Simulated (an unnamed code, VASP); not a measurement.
**One calculation of Ga, two programs**

```xyz
2
Lattice="1.3542 -4.1288 0.0246 1.3542 4.1288 0.0246 -0.0559 0.0000 3.2034" Properties=species:S:1:pos:R:3 pbc="T T T"
Ga    1.3403   -3.0365    0.8254
Ga    1.3123    3.0365    2.4271
```

Alike in both runs: functional PBEsol; k mesh 12 × 12 × 10; occupations fermi-dirac, width 0.1 eV; no spin polarisation.

The unnamed code relaxed the structure, and its values are those at the end. VASP's run is a single point on that final structure, the one shown.

|  | VASP | unnamed code |
| --- | --- | --- |
| version | VASP 6.6.1 | unnamed code |
| potentials or method | VASP PAW PBE potentials, release 64 (Ga_d) | PAW with the unnamed code's default frozen-core files, scalar-relativistic |
| plane-wave cutoff (eV) | 520 | 420 |
| valence electrons in the cell | 26 | 26 |

The unnamed code gave:

| Item | Value |
| --- | --- |
| pressure (GPa) | 0.0 |

Question: Estimate VASP's values.

Answer: Pressure (GPa): -0.1.

VASP's potentials were made for PBE, not for PBEsol.

How long it took:

- unnamed code: 64 s of wall time on 1 thread of an Intel Xeon 6975P-C (Granite Rapids), started by `dft run input.yaml --threads 1 --pin off --max-ram 3072MiB --backend cpu --events-out ev --progress --plain --runs-dir out`.

Each run was timed once on a shared host, so it is rough. The unnamed code's time covers its whole relaxation, of 10 steps. The unnamed code was a development build. These times show the scale of the cost.
